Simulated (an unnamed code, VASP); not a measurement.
# RbNa2 in VASP and in the unnamed code

```
CELL_PARAMETERS angstrom
2.17635 1.25652 9.88099
-2.17635 1.25652 9.88099
0.00000 -2.51303 9.88099
ATOMIC_POSITIONS crystal
Rb 0.00000 0.00000 0.00000
Na 0.21253 0.21253 0.21253
Na 0.78747 0.78747 0.78747
```

Alike in both runs: functional PBE; k mesh 12 × 12 × 12; occupations fermi-dirac, width 0.15 eV; no spin polarisation.

The unnamed code relaxed the structure, and its values are those at the end. VASP's run is a single point on that final structure, the one shown.

|  | VASP | unnamed code |
| --- | --- | --- |
| version | VASP 6.6.1 | unnamed code |
| potentials or method | VASP PAW PBE potentials, release 64 (Rb_sv, Na_pv) | scalar-relativistic, plane waves, PAW |
| plane-wave cutoff (eV) | 520 | 420 |
| valence electrons in the cell | 23 | 27 |

|  | VASP | unnamed code | unnamed code less VASP |
| --- | --- | --- | --- |
| gap on the k mesh at the Fermi level (eV) | none | none | - |
| pressure (GPa) | 0.0 | 0.0 | 0.00 |

A gap of «none» marks a metal or a gap that the smearing closes. VASP's potentials hold 23 valence electrons a cell and the unnamed code's 27, so a difference there can come from the potentials and not from the codes.

Time and hardware:

|  | VASP | unnamed code |
| --- | --- | --- |
| wall time | not given | 7.0 min |
| run on | 1 core | 1 thread |
| processor | Intel Xeon 6975P-C (Granite Rapids) | Arm Neoverse N1 |
| launch command | `mpirun -np 1 vasp_std > vasp.out` | `dft run input.yaml --threads 1 --pin off --max-ram 2560MiB --backend cpu --events-out ev --progress --plain --runs-dir out` |

Each time is that of a single run on a shared host, so it is rough. The unnamed code's time covers its whole relaxation, of 7 steps. The unnamed code was a development build.
